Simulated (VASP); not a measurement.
Input of a VASP 6.6.1 run:

The input INCAR:

```
SYSTEM = SnO2
PREC     = Accurate       ! precision mode
ENCUT    = 520            ! plane-wave cutoff, eV
EDIFF    = 1E-6           ! SCF threshold, eV
ISMEAR   = -1             ! smearing method
SIGMA    = 0.02           ! smearing width, eV
LREAL    = .FALSE.        ! projectors in reciprocal space
LASPH    = .TRUE.         ! aspherical terms in the spheres
NELM     = 80             ! most SCF steps
ALGO     = Normal         ! electronic algorithm
ISIF     = 2              ! what is computed and relaxed
LWAVE    = .FALSE.        ! write WAVECAR
LCHARG   = .TRUE.         ! write CHGCAR
LDIPOL   = .TRUE.       
IDIPOL   = 3            
DIPOL    = 0.5 0.5 0.315
GGA      = CA             ! functional
LELF     = .TRUE.         ! ELF
LVHAR    = .TRUE.       
LVACPOTAV= .TRUE.       
NBANDS   = 20             ! bands
```

KPOINTS

```
regular mesh
0
G
  12 12 1
  0 0 0
```

The input POSCAR:

```
SnO2
1.0
    3.1705187510      0.0000000000      0.0000000000
   -1.5852593755      2.7457497816      0.0000000000
    0.0000000000      0.0000000000     28.5336526072
Sn O
1 2
Direct
    0.0000000000      0.0000000000      0.3154170314
    0.3333333333      0.6666666667      0.3501310103
    0.6666666667      0.3333333333      0.2807030524
```

Potentials or basis: VASP PAW LDA potentials, release 64 (Sn_d, O).

Command:

```console
$ cat potpaw_LDA.64/Sn_d/POTCAR potpaw_LDA.64/O/POTCAR > POTCAR
$ mpirun -np 1 vasp_std > vasp.out
```

Q: Predict the largest force.

A: 0.068 eV/Å.

Q: What does it give for the band gap on the k mesh?

A: 2.87 eV, indirect (least direct gap 3.57 eV).

Forces in eV/Å, atoms in the order of the input:
```
Sn   0.000  0.000  0.000
O    0.000  0.000  0.068
O    0.000  0.000 -0.068
```

Caveat: spin-orbit coupling is left out, which moves the levels of the heavy elements.

The LDA single point behind this (3 atoms in its input) took 63 s of wall time on one MPI rank of Intel Xeon 6975P-C (Granite Rapids). The host was shared with other jobs, which can slow a run.
